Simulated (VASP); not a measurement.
# RbZnCl3 in VASP: single point with PBEsol

Aim: the single point of RbZnCl3 with PBEsol.

Everything below comes from runs of VASP 6.6.1. Logs are shortened: lines on timing, memory, paths and dates and some standing lists are left out, and cuts for length are marked.

## Step 1: The cell of the first run

The typed cell holds 10 atoms: a = 4.898 Å, b = 4.898 Å, c = 9.796 Å, α = 90.00°, β = 90.00°, γ = 90.00°.

## Step 2: Single point, PBEsol

INCAR reads:

```
SYSTEM = RbZnCl3
ALGO = Normal ; EDIFF = 1E-6
ENCUT = 520 ; GGA = PS
ISIF = 2 ; ISMEAR = -1
LASPH = .TRUE. ; LCHARG = .FALSE.
LREAL = .FALSE. ; LWAVE = .FALSE.
NBANDS = 53 ; NELM = 80
PREC = Accurate ; SIGMA = 0.05
```

KPOINTS reads:

```
k-points
0
G
  4 4 2
  0 0 0
```

POSCAR reads:

```
RbZnCl3
1.0
    4.8980034156      0.0000056212     -0.0000193922
    0.0000057624      4.8977530588     -0.0000106438
   -0.0000387009     -0.0000207281      9.7960435769
Rb Zn Cl
2 2 6
Direct
   -0.0009704561     -0.0037074147      0.0013524996
   -0.0009846107     -0.0037302488      0.5013691093
    0.4990886277      0.4964311023      0.2512780529
    0.4988899983      0.4963178401      0.7512798130
    0.4990284723      0.4962683090      0.0013352830
    0.4990358191     -0.0036960685      0.2513686848
   -0.0009619215      0.4962319489      0.2513678143
    0.4990164955      0.4962551585      0.5013340963
    0.4990283979     -0.0037093548      0.7513740129
   -0.0010051951      0.4962750283      0.7513725149
```

Potentials or basis: VASP PAW PBE potentials, release 64 (Rb_sv, Zn, Cl).

Started as:

```bash
$ cat potpaw_PBE.64/Rb_sv/POTCAR potpaw_PBE.64/Zn/POTCAR potpaw_PBE.64/Cl/POTCAR > POTCAR
$ mpirun -np 1 vasp_std > vasp.out
```

OUTCAR:

```text
SYSTEM = RbZnCl3
   EDIFF = 1E-6
   ENCUT = 520
   GGA = PS
   ISIF = 2
   ISMEAR = -1
   LASPH = .TRUE.
   LREAL = .FALSE.
   NELM = 80
   PREC = Accurate

 ion  position               nearest neighbor table
   1  0.999  0.996  0.001-  10 3.46   7 3.46   5 3.46   5 3.46  10 3.46   9 3.46   9 3.46   5 3.46
                             5 3.46   6 3.46   6 3.46   7 3.46   3 4.24   3 4.24   3 4.24   4 4.24
   2  0.999  0.996  0.501-   7 3.46   8 3.46   8 3.46   6 3.46  10 3.46  10 3.46   8 3.46   8 3.46
                             9 3.46   7 3.46   9 3.46   6 3.46   4 4.24   4 4.24   4 4.24   3 4.24
   3  0.499  0.496  0.251-   6 2.45   5 2.45   7 2.45   7 2.45   6 2.45   8 2.45   1 4.24   1 4.24
                             1 4.24   2 4.24   1 4.24   2 4.24   2 4.24   2 4.24
   4  0.499  0.496  0.751-   8 2.45  10 2.45   9 2.45   9 2.45  10 2.45   5 2.45   2 4.24   2 4.24
                             2 4.24   1 4.24   2 4.24   1 4.24   1 4.24   1 4.24
   5  0.499  0.496  0.001-   3 2.45   4 2.45   1 3.46   1 3.46   1 3.46   1 3.46
   6  0.499  0.996  0.251-   3 2.45   3 2.45   2 3.46   2 3.46   1 3.46   1 3.46
   7  0.999  0.496  0.251-   3 2.45   3 2.45   2 3.46   1 3.46   2 3.46   1 3.46
   8  0.499  0.496  0.501-   4 2.45   3 2.45   2 3.46   2 3.46   2 3.46   2 3.46
   9  0.499  0.996  0.751-   4 2.45   4 2.45   1 3.46   1 3.46   2 3.46   2 3.46
  10  0.999  0.496  0.751-   4 2.45   4 2.45   1 3.46   1 3.46   2 3.46   2 3.46

  LATTYP: Found a simple orthorhombic cell.
 ALAT       =     4.8977530588
 B/A-ratio  =     1.0000511167
 C/A-ratio  =     2.0001097359

  Lattice vectors:

 A1 = (  -0.0000057624,  -4.8977530588,   0.0000106438)
 A2 = (   4.8980034156,   0.0000056212,  -0.0000193922)
 A3 = (  -0.0000387009,  -0.0000207281,   9.7960435769)

Analysis of symmetry for initial positions (statically):
=====================================================================
 Subroutine PRICEL returns:
 Original cell was already a primitive cell.

 Routine SETGRP: Setting up the symmetry group for a
 simple orthorhombic supercell.

 Subroutine GETGRP returns: Found  1 space group operations
 (whereof  1 operations were pure point group operations)
 out of a pool of  8 trial point group operations.

The static configuration has the point symmetry C_1 .

Analysis of symmetry for dynamics (positions and initial velocities):
=====================================================================
 Subroutine PRICEL returns:
 Original cell was already a primitive cell.

 Routine SETGRP: Setting up the symmetry group for a
 simple orthorhombic supercell.

 Subroutine GETGRP returns: Found  1 space group operations
 (whereof  1 operations were pure point group operations)
 out of a pool of  8 trial point group operations.

[... 123 lines left out ...]
   NUPDOWN=      -1.0000    fix difference up-down
   EMIN   =  10.00;   EMAX   =-10.00  energy-range for DOS
   EFERMI =   0.00;   METHOD = LEGACY
   ISMEAR =    -1;   SIGMA  =   0.05  broadening in eV -4-tet -1-fermi 0-gaus
   EFERMI_NEDOS =   21; number of points for ismear=-14 and -15
   IALGO  =     38    algorithm
   IMIX   =      4    mixing-type and parameters
     AMIX     =   0.40;   BMIX     =  1.00
     AMIX_MAG =   1.60;   BMIX_MAG =  1.00
  volume/ion in A,a.u.               =      23.50       158.59
  Fermi-wavevector in a.u.,A,eV,Ry     =   1.161838  2.195556 18.366073  1.349868
  Thomas-Fermi vector in A             =   2.298406
   LORBIT       =      0    0 simple, 1 ext, 2 COOP (PROOUT), +10 PAW based schemes
   GGA     = PS    functional components
   LHFCALC =     F    Hartree Fock is set to
   AEXX    =    0.0000 exact exchange contribution
   IVDW    =     0    specifies the selected vdW correction
   LEPSILON=     F    determine dielectric tensor
   LRPA    =     F    only Hartree local field effects (RPA)
 non-spin polarized calculation
  energy-cutoff  :      520.00
  volume of cell :      235.00
 maximum number of plane-waves:      6360
   NGX = 19   NGY = 19   NGZ = 37

 number of electron      84.0000003 magnetization

 Free energy of the ion-electron system (eV)
  ---------------------------------------------------
  ext. energy  EPLUGINS =         0.00000000
  ---------------------------------------------------
  free energy    TOTEN  =       -31.53376176 eV

  energy without entropy =      -31.53376162  energy(sigma->0) =      -31.53376169

 E-fermi :   1.0471     XC(G=0):  -9.2064

 val. band max:        0.2340263294   @ k =   0.5000   0.5000   0.0000
 cond. band min:       1.7242860093   @ k =   0.0000   0.0000   0.0000
 fundamental gap:      1.4902596799
 Fermi energy:         1.0470988302

 k-point     1 :       0.0000    0.0000    0.0000
  band No.  band energies     occupation
      1     -23.8181      2.00000
      2     -23.8145      2.00000
      3     -13.7703      2.00000
      4     -13.5033      2.00000
      5     -13.0156      2.00000
      6     -12.7357      2.00000
[... 1109 lines left out ...]
     52       8.3589      0.00000
     53       9.5414      0.00000

------------------------ aborting loop because EDIFF is reached ----------------------------------------

  FORCE on cell =-STRESS in cart. coord.  units (eV):
  Direction    XX          YY          ZZ          XY          YZ          ZX
  --------------------------------------------------------------------------------------
  -------------------------------------------------------------------------------------
  Total        0.1695987      0.1757498      0.1727282      0.0001523     -0.0007032     -0.0001689
  in kB        1.1562892      1.1982257      1.1776253      0.0010385     -0.0047944     -0.0011512
  external PRESSURE =       1.1773801 kB  Pullay stress =       0.0000000 kB

 VOLUME and BASIS-vectors are now :
 -----------------------------------------------------------------------------
  energy-cutoff  :      520.00
  volume of cell :      235.00
      direct lattice vectors                 reciprocal lattice vectors
     4.898003416  0.000005621 -0.000019392     0.204164823 -0.000000240  0.000000807
     0.000005762  4.897753059 -0.000010644    -0.000000234  0.204175259  0.000000432
    -0.000038701 -0.000020728  9.796043577     0.000000404  0.000000222  0.102082029

 POSITION                                       TOTAL-FORCE (eV/Angst)
 -----------------------------------------------------------------------------------
      4.89326      4.87960      0.01322        -0.000091     -0.000091     -0.000007
      4.89317      4.87948      4.91140        -0.000039      0.000008     -0.000357
      2.44453      2.43139      2.46152        -0.000438     -0.001156      0.000704
      2.44354      2.43083      7.35955         0.000481     -0.000624      0.000639
      2.44425      2.43060      0.01307         0.000028      0.000247     -0.000122
      2.44428      4.87965      2.46240        -0.000056      0.000466     -0.000224
      4.89329      2.43042      2.46239         0.000251      0.000404     -0.000200
      2.44417      2.43053      4.91108         0.000089      0.000298      0.000169
      2.44422      4.87957      7.36047         0.000055      0.000216     -0.000312
      4.89305      2.43062      7.36045        -0.000280      0.000232     -0.000290
 -----------------------------------------------------------------------------------
    total drift:                                0.000477      0.000189      0.001096

  FREE ENERGIE OF THE ION-ELECTRON SYSTEM (eV)
  ---------------------------------------------------
  free  energy   TOTEN  =       -31.5337617558 eV

  energy  without entropy=      -31.5337616236  energy(sigma->0) =      -31.53376169
```

OSZICAR:

```text
N       E                     dE             d eps       ncg     rms          rms(c)
DAV:   1     0.787285825835E+03    0.78729E+03   -0.37333E+04  2120   0.160E+03
DAV:   2     0.730367984138E+02   -0.71425E+03   -0.68099E+03  2432   0.376E+02
DAV:   3    -0.280849264084E+02   -0.10112E+03   -0.10009E+03  2316   0.150E+02
DAV:   4    -0.331123374012E+02   -0.50274E+01   -0.50045E+01  2920   0.334E+01
DAV:   5    -0.332537815580E+02   -0.14144E+00   -0.14131E+00  3200   0.496E+00    0.108E+01
DAV:   6    -0.316386098733E+02    0.16152E+01   -0.30286E+00  3318   0.421E+01    0.814E+00
DAV:   7    -0.315573411786E+02    0.81269E-01   -0.34164E+00  2920   0.799E+00    0.358E+00
DAV:   8    -0.315372011717E+02    0.20140E-01   -0.51545E-01  2811   0.651E+00    0.105E+00
DAV:   9    -0.315337555877E+02    0.34456E-02   -0.72553E-02  2880   0.434E+00    0.301E-01
DAV:  10    -0.315336284281E+02    0.12716E-03   -0.17802E-02  2923   0.141E+00    0.132E-01
DAV:  11    -0.315337891644E+02   -0.16074E-03   -0.32199E-03  2672   0.246E-01    0.661E-02
DAV:  12    -0.315337718459E+02    0.17318E-04   -0.73356E-04  2974   0.325E-01    0.360E-02
DAV:  13    -0.315337622477E+02    0.95982E-05   -0.15454E-04  2528   0.608E-02    0.120E-02
DAV:  14    -0.315337617558E+02    0.49194E-06   -0.99979E-06  2891   0.142E-02
   1 F= -.31533762E+02 E0= -.31533762E+02  d E =-.132214E-06
```

Wall time 6.2 min (1 thread of Intel Xeon 8259CL, shared host); peak memory 0.43 GiB.

What came out:

```
Free energy            : -31.5338 eV
Pressure               : 0.1 GPa
Band gap on the k mesh : 1.49 eV
```

Caveat: the PAW data sets were made with another functional, which shifts forces and pressure a little.
